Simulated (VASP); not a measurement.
Input of a VASP 6.6.1 run:

The input INCAR:

```
SYSTEM = Na
ALGO = Fast ; EDIFF = 1E-6
ENCUT = 520 ; GGA = CA
ISIF = 2 ; ISMEAR = 0
LASPH = .TRUE. ; LCHARG = .FALSE.
LREAL = .FALSE. ; LWAVE = .FALSE.
NBANDS = 14 ; NELM = 80
PREC = Accurate ; SIGMA = 0.15
```

File KPOINTS:

```
k-points
0
G
  15 15 8
  0 0 0
```

The input POSCAR:

```
Na
1.0
    3.6209798977      0.0000000000      0.0000000000
   -1.8104899489      3.1358605780      0.0000000000
    0.0000000000      0.0000000000      5.8981745703
Na
2
Direct
    0.1400154968      0.6666666667      0.2253652595
    0.8599845032      0.3333333333      0.7746347405
```

Potentials or basis: VASP PAW LDA potentials, release 64 (Na_pv).

Run with:

```sh
$ cat potpaw_LDA.64/Na_pv/POTCAR > POTCAR
$ mpirun -np 1 vasp_std > vasp.out
```

(1) Estimate the band gap on the k mesh.

(2) Estimate the largest force.

Results:

(1) zero (bands 7 and 8 overlap by 4.30 eV).

(2) 0.396 eV/Å.

Caveat: the cell differs from its parent crystal (atoms displaced along several vibrational modes).

Cost: the LDA single point behind this (2 atoms in its input) took 21 min of wall time on one MPI rank of Intel Xeon 8259CL. The host was shared with other jobs, which can slow a run.
